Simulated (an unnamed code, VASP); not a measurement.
## Two plane-wave programs on Bi

```xyz
1
Lattice="0.0000 2.0913 2.0913 2.0913 0.0000 2.0913 2.0913 2.0913 0.0000" Properties=species:S:1:pos:R:3 pbc="T T T"
Bi    0.0000    0.0000    0.0000
```

Alike in both runs: task relaxation of cell and atoms; functional PBEsol; k mesh 8 × 8 × 8; occupations gaussian, width 0.1 eV; no spin polarisation.

|  | VASP | unnamed code |
| --- | --- | --- |
| version | VASP 6.6.1 | unnamed code |
| potentials or method | VASP PAW PBE potentials, release 64 (Bi_d), cutoff 600 eV | scalar-relativistic, plane waves, PAW |
| valence electrons in the cell | 15 | 15 |

The unnamed code gave:

- gap on the k mesh at the Fermi level, each at its own relaxed structure (eV): none
- relaxed volume (Å³/atom): 30.06
- relaxed cell length with the largest relative difference (Å): 3.490

Problem. What did VASP give for the same quantities?

Solution. gap on the k mesh at the Fermi level, each at its own relaxed structure (eV): none; relaxed volume (Å³/atom): 30.24; relaxed cell length with the largest relative difference (Å): 3.497.

VASP's potentials were made for PBE, not for PBEsol. A gap of «none» marks a metal or a gap that the smearing closes.

Spin-orbit coupling is off throughout. Noted on VASP's run: the volume moved by over 15 %.

Time and hardware:

|  | VASP | unnamed code |
| --- | --- | --- |
| wall time | not given | 7.4 s |
| run on | 1 core | 1 thread |
| processor | AMD EPYC 7R13 | Arm Neoverse V1 |
| launch command | `mpirun -np 1 vasp_std > vasp.out` | `dft run input.yaml --threads 1 --pin off --max-ram 2560MiB --backend cpu --events-out ev --progress --plain --runs-dir out` |

Each run was timed once on a shared host, so it is rough. The unnamed code's time covers its whole relaxation, of 10 steps. The unnamed code was a development build. These times show the scale of the cost.
